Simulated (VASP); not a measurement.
Here is a VASP 6.6.1 calculation.

File INCAR:

```
PREC = Accurate
ENCUT = 500
EDIFF = 1E-6
ISMEAR = 0
SIGMA = 0.1
LREAL = False
LASPH = True
NELM = 200
ALGO = Normal
ISIF = 2
LWAVE = False
LCHARG = False
ISPIN = 2
MAGMOM = 4 0
LORBIT = 11
LMAXMIX = 4
GGA = PS
NBANDS = 22
GGA_COMPAT = False
```

File KPOINTS:

```
regular mesh
0
Gamma
  6 6 6
```

The input POSCAR:

```
MnPt
1.0
    2.8300000000      0.0000000000      0.0000000000
    0.0000000000      2.8300000000      0.0000000000
    0.0000000000      0.0000000000      3.6600000000
Mn Pt
1 1
Direct
    0.0000000000      0.0000000000      0.0000000000
    0.5000000000      0.5000000000      0.5000000000
```

Potentials or basis: VASP PAW PBE potentials, release 64 (Mn_pv, Pt).

Command:

```sh
$ cat potpaw_PBE.64/Mn_pv/POTCAR potpaw_PBE.64/Pt/POTCAR > POTCAR
$ mpirun -np 1 vasp_std > vasp.out
```

Estimate the pressure.

-5.0 GPa.

What does it give for the site moments?

Mn +3.66; Pt +0.33 μB.

Stress tensor (GPa, compression positive):
```
-5.08  0.00  0.00
 0.00 -5.08  0.00
 0.00  0.00 -4.86
```

Caveat: the k points lie up to 0.37 Å⁻¹ apart; the PAW data sets were made with another functional, which shifts forces and pressure a little.

Time and hardware: the PBEsol single point behind this (2 atoms in its input) needed 31 s on one MPI rank of Intel Xeon (Emerald Rapids). The host was shared with other jobs.
